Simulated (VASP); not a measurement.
Runs of VASP 6.6.1 on Pt. The structure is that of space group Fm-3m (No. 225), or close to it. The cells are those of the table. 

```csv
task,cell,k mesh,gap on the mesh (eV),pressure (GPa),relaxed volume (Å³/atom)
single point,"a = 2.745 Å, angles 60.0°, 1 atom",18 × 18 × 18,none,-0.4,-
relaxation of cell and atoms,"relaxed from a = 2.743 Å, angles 60.0°, 1 atom",18 × 18 × 18,none,0.0,(a)
single point,"a = 2.772 Å, angles 60.0°, 1 atom",8 × 8 × 8,none,-9.5,-
relaxation of cell and atoms,"relaxed from a = 2.772 Å, angles 60.0°, 1 atom",8 × 8 × 8,none,-0.4,14.60
```

Alike in all rows: level PBEsol+D3(BJ); potentials or basis VASP PAW PBE potentials, release 64 (Pt); no spin polarisation; cutoff (eV) 500; smearing gaussian 0.1 eV.

Fill in the values left out.

(a) 14.61.

Caveats: the PAW data sets were made with another functional, which shifts forces and pressure a little; spin-orbit coupling is left out, which moves the levels of the heavy elements; the cell stands under tension (at least some runs).

A k mesh can miss the band edges, and the runs leave out spin-orbit coupling on Pt.

A gap of «none» marks levels without a gap at the run's occupations.

Wall-clock times: PBEsol+D3(BJ) single point (2 runs), 4.2 to 20 s each; PBEsol+D3(BJ) cell relaxation (2 runs), 12 to 43 s each. They ran on one MPI rank of Intel Xeon (Emerald Rapids) or Intel Xeon 8481C. Launch command: `mpirun -np 1 vasp_std > vasp.out`. Each time covers all that its run computed. The hosts were shared with other jobs.
